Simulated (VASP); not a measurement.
# Au (Fm-3m) in VASP: a series of runs

The runs below take Au through relaxation of cell and atoms, single point, with LDA.

All numbers are computed with VASP 6.6.1; they aren't measurements. Logs are shortened: lines on timing, memory, paths and dates and some standing lists are left out, and cuts for length are marked.

## Step 1: The cell of the first run

The structure is cubic, space group Fm-3m (No. 225). The conventional cell has a = 4.080 Å, b = 4.080 Å, c = 4.080 Å, α = 90.00°, β = 90.00°, γ = 90.00°. Within 3.8 Å of Au (site symmetry m-3m) lie 12 Au at 2.88 Å.

## Step 2: Relaxation of cell and atoms, LDA

File INCAR:

```
PREC = Accurate
ENCUT = 500
EDIFF = 1E-7
ISMEAR = 0
SIGMA = 0.1
LREAL = F
LASPH = T
NELM = 120
ALGO = Normal
ISIF = 3
LWAVE = F
LCHARG = F
IBRION = 2
NSW = 100
EDIFFG = -0.002
GGA_COMPAT = F
NELMIN = 4
```

File KPOINTS:

```
regular mesh
0
Gamma
  18 18 18
```

File POSCAR:

```
Au
1.0
    0.0000000000      2.0400000000      2.0400000000
    2.0400000000      0.0000000000      2.0400000000
    2.0400000000      2.0400000000      0.0000000000
Au
1
Direct
    0.0000000000      0.0000000000      0.0000000000
```

Potentials or basis: VASP PAW LDA potentials, release 64 (Au).

Started as:

```bash
> cat potpaw_LDA.64/Au/POTCAR > POTCAR
> mpirun -np 1 vasp_std > vasp.out
```

OUTCAR:

```text
PREC = Accurate
   ENCUT = 500
   EDIFF = 1E-7
   ISMEAR = 0
   LREAL = F
   LASPH = T
   NELM = 120
   ISIF = 3
   IBRION = 2
   NSW = 100
   EDIFFG = -0.002
   NELMIN = 4

 ion  position               nearest neighbor table
   1  0.000  0.000  0.000-

  LATTYP: Found a face centered cubic cell.
 ALAT       =     4.0800000000

  Lattice vectors:

 A1 = (   0.0000000000,   2.0400000000,   2.0400000000)
 A2 = (   2.0400000000,   0.0000000000,   2.0400000000)
 A3 = (   2.0400000000,   2.0400000000,   0.0000000000)

Analysis of symmetry for initial positions (statically):
=====================================================================
 Subroutine PRICEL returns:
 Original cell was already a primitive cell.

 Routine SETGRP: Setting up the symmetry group for a
 face centered cubic supercell.

 Subroutine GETGRP returns: Found 48 space group operations
 (whereof 48 operations were pure point group operations)
 out of a pool of 48 trial point group operations.

The static configuration has the point symmetry O_h .

Analysis of symmetry for dynamics (positions and initial velocities):
=====================================================================
 Subroutine PRICEL returns:
 Original cell was already a primitive cell.

 Routine SETGRP: Setting up the symmetry group for a
 face centered cubic supercell.

 Subroutine GETGRP returns: Found 48 space group operations
 (whereof 48 operations were pure point group operations)
 out of a pool of 48 trial point group operations.

The dynamic configuration has the point symmetry O_h .

 Subroutine INISYM returns: Found 48 space group operations
 (whereof 48 operations are pure point group operations),
 and found     1 'primitive' translations

----------------------------------------------------------------------------------------

                                     Primitive cell

  volume of cell :      16.9793

  direct lattice vectors                    reciprocal lattice vectors
     0.000000000  2.040000000  2.040000000    -0.245098039  0.245098039  0.245098039
     2.040000000  0.000000000  2.040000000     0.245098039 -0.245098039  0.245098039
     2.040000000  2.040000000  0.000000000     0.245098039  0.245098039 -0.245098039

  length of vectors
     2.884995667  2.884995667  2.884995667     0.424522257  0.424522257  0.424522257

  position of ions in fractional coordinates (direct lattice)
     0.000000000  0.000000000  0.000000000

[... 82 lines left out ...]
   ISYM   =      2    0-nonsym 1-usesym 2-fastsym
   POTIM  = 0.5000    time-step for ionic-motion
   TEBEG  =    0.0;   TEEND  =   0.0 temperature during run
   PSTRESS=    0.0 pullay stress
   NELECT =      11.0000    total number of electrons
   NUPDOWN=      -1.0000    fix difference up-down
   EMIN   =  10.00;   EMAX   =-10.00  energy-range for DOS
   EFERMI =   0.00;   METHOD = LEGACY
   ISMEAR =     0;   SIGMA  =   0.10  broadening in eV -4-tet -1-fermi 0-gaus
   EFERMI_NEDOS =   21; number of points for ismear=-14 and -15
   IALGO  =     38    algorithm
   IMIX   =      4    mixing-type and parameters
     AMIX     =   0.40;   BMIX     =  1.00
     AMIX_MAG =   1.60;   BMIX_MAG =  1.00
  volume/ion in A,a.u.               =      16.98       114.58
  Fermi-wavevector in a.u.,A,eV,Ry     =   1.416551  2.676893 27.301680  2.006617
  Thomas-Fermi vector in A             =   2.537874
   LORBIT       =      0    0 simple, 1 ext, 2 COOP (PROOUT), +10 PAW based schemes
   GGA     = CA    functional components
   LHFCALC =     F    Hartree Fock is set to
   AEXX    =    0.0000 exact exchange contribution
   IVDW    =     0    specifies the selected vdW correction
   LEPSILON=     F    determine dielectric tensor
   LRPA    =     F    only Hartree local field effects (RPA)
 conjugate gradient relaxation of ions
 non-spin polarized calculation
 Gauss-broadening in eV      SIGMA  =   0.10
  energy-cutoff  :      500.00
  volume of cell :       16.98
 maximum number of plane-waves:       444
 NGX is ok and might be reduce to    24

--------------------------------------- Ionic step        1  -------------------------------------------

 number of electron      11.0000000 magnetization

 Free energy of the ion-electron system (eV)
  ---------------------------------------------------
  ext. energy  EPLUGINS =         0.00000000
  ---------------------------------------------------
  free energy    TOTEN  =        -4.44226869 eV

  energy without entropy =       -4.44085396  energy(sigma->0) =       -4.44156133

------------------------ aborting loop because EDIFF is reached ----------------------------------------

  FORCE on cell =-STRESS in cart. coord.  units (eV):
  Direction    XX          YY          ZZ          XY          YZ          ZX
  --------------------------------------------------------------------------------------
  -------------------------------------------------------------------------------------
  Total       -0.4000727     -0.4000727     -0.4000727     -0.0000000     -0.0000000      0.0000000
  in kB      -37.7510457    -37.7510457    -37.7510457     -0.0000000     -0.0000000      0.0000000
  external PRESSURE =     -37.7510457 kB  Pullay stress =       0.0000000 kB
[... 22 lines left out ...]
--------------------------------------- Ionic step        2  -------------------------------------------

 number of electron      11.0000001 magnetization

 E-fermi :  10.3757     XC(G=0): -13.3451

 val. band max:       10.3501445938   @ k =   0.5000   0.1667   0.0556
 cond. band min:      10.4038813516   @ k =   0.5000   0.2778   0.1111
 fundamental gap:      0.0537367578
 Fermi energy:        10.3756829900

 k-point     1 :       0.0000    0.0000    0.0000
  band No.  band energies     occupation
      1      -0.2170      2.00000
      2       5.3137      2.00000
      3       5.3137      2.00000
      4       5.3137      2.00000
      5       7.0291      2.00000
      6       7.0291      2.00000
      7      24.7512      0.00000
      8      29.0671      0.00000
      9      29.0671      0.00000
[... 415 lines left out ...]
--------------------------------------- Ionic step        6  -------------------------------------------

 number of electron      10.9999999 magnetization

 Free energy of the ion-electron system (eV)
  ---------------------------------------------------
  ext. energy  EPLUGINS =         0.00000000
  ---------------------------------------------------
  free energy    TOTEN  =        -4.44648068 eV

  energy without entropy =       -4.44502420  energy(sigma->0) =       -4.44575244

 E-fermi :   9.6831     XC(G=0): -13.1249

 val. band max:        9.6749558194   @ k =   0.4444   0.4444   0.0000
 cond. band min:       9.6958036459   @ k =   0.5000   0.2778   0.1111
 fundamental gap:      0.0208478265
 Fermi energy:         9.6830707555

 k-point     1 :       0.0000    0.0000    0.0000
  band No.  band energies     occupation
      1      -0.4715      2.00000
      2       4.8615      2.00000
      3       4.8615      2.00000
      4       4.8615      2.00000
      5       6.4679      2.00000
      6       6.4679      2.00000
      7      24.1540      0.00000
      8      28.2498      0.00000
      9      28.2498      0.00000
[... 304 lines left out ...]
  FREE ENERGIE OF THE ION-ELECTRON SYSTEM (eV)
  ---------------------------------------------------
  free  energy   TOTEN  =        -4.4464806790 eV

  energy  without entropy=       -4.4450241984  energy(sigma->0) =       -4.44575244

 reached required accuracy - stopping structural energy minimisation
```

OSZICAR:

```text
N       E                     dE             d eps       ncg     rms          rms(c)
DAV:   1     0.405583004923E+02    0.40558E+02   -0.57160E+03  3862   0.105E+03
DAV:   2    -0.438496739681E+01   -0.44943E+02   -0.42226E+02  3649   0.197E+02
DAV:   3    -0.476889401612E+01   -0.38393E+00   -0.38295E+00  4108   0.192E+01
[... 40 lines left out ...]
       N       E                     dE             d eps       ncg     rms          rms(c)
DAV:   1    -0.444648550598E+01   -0.51885E-05   -0.10157E-04  3566   0.114E-01    0.131E-02
DAV:   2    -0.444648088837E+01    0.46176E-05   -0.15610E-05  3531   0.388E-02    0.561E-03
DAV:   3    -0.444648068222E+01    0.20616E-06   -0.92040E-07  3409   0.899E-03    0.395E-03
DAV:   4    -0.444648067898E+01    0.32356E-08   -0.32204E-08  1830   0.154E-03
   6 F= -.44464807E+01 E0= -.44457524E+01  d E =-.317112E-06
```

It took 51 s on 1 thread of Intel Xeon 8481C, shared host; peak memory 0.17 GiB.

Results:

- Free energy: -4.4465 eV
- Relaxed volume: 16.63 Å³/atom
- Relaxed cell: a = 2.865 Å, b = 2.865 Å, c = 2.865 Å, α = 60.00°, β = 60.00°, γ = 60.00°
- Space group after relaxing (to 0.1 Å): Fm-3m (No. 225)
- Energy gained by relaxing: 4.2 meV/atom
- Ionic steps: 6
- Pressure after relaxing: 0.0 GPa
- Band gap on the k mesh: zero (an odd number of electrons rules out a gap without spin polarisation)

Step by step:
```
step  energy change (eV)  largest force (eV/Å)  pressure (GPa)  volume (Å³)
   1              0.0000                0.0000           -3.78        16.98
   2              0.0107                0.0000            8.10        16.02
   3             -0.0042                0.0000           -0.05        16.63
   4             -0.0042                0.0000            0.03        16.63
   5             -0.0042                0.0000           -0.03        16.63
   6             -0.0042                0.0000            0.00        16.63
```

Final structure:
```
Au
1.0
     0.00000    2.02591    2.02591
     2.02591    0.00000    2.02591
     2.02591    2.02591    0.00000
Au
1
Direct
  0.00000 0.00000 0.00000
```

Caveat: spin-orbit coupling is left out, which moves the levels of the heavy elements.

## Step 3: Single point, LDA

This run uses another cell than the first one, of 16.59 Å³/atom.

File INCAR:

```
PREC = Accurate
ENCUT = 500
EDIFF = 1E-6
ISMEAR = 0
SIGMA = 0.1
LREAL = F
LASPH = T
NELM = 120
ALGO = Normal
ISIF = 2
LWAVE = F
LCHARG = F
NBANDS = 12
GGA_COMPAT = F
```

KPOINTS is that of step 2.

File POSCAR:

```
Au
1.0
    0.0000000000      2.0241477171      2.0241477171
    2.0241477171      0.0000000000      2.0241477171
    2.0241477171      2.0241477171      0.0000000000
Au
1
Direct
    0.0000000000      0.0000000000      0.0000000000
```

Potentials or basis: VASP PAW LDA potentials, release 64 (Au).

Started as:

```bash
> cat potpaw_LDA.64/Au/POTCAR > POTCAR
> mpirun -np 1 vasp_std > vasp.out
```

It took 19 s on 1 thread of Intel Xeon 8481C, shared host; peak memory 0.16 GiB.

Results (log left out):

```
Free energy            : -4.4461 eV
Pressure               : 0.5 GPa
Band gap on the k mesh : zero (an odd number of electrons rules out a gap without spin polarisation)
```

Levels at points of the mesh, in eV from the Fermi level:
| k point | band 4 | band 5 | band 6 | band 7 | band 8 | band 9 |
| --- | --- | --- | --- | --- | --- | --- |
| (0.00, 0.00, 0.00) | -4.84 | -3.22 | -3.22 | 14.47 | 18.58 | 18.58 |
| (0.50, 0.00, 0.00) | -1.96 | -1.96 | -1.11 | 3.22 | 13.93 | 17.24 |
| (0.50, 0.50, 0.00) | -1.62 | -1.62 | 0.91 | 5.99 | 10.02 | 10.02 |

Caveat: spin-orbit coupling is left out, which moves the levels of the heavy elements.

The gap in the log of VASP goes by the Fermi energy; the results here count the filled bands.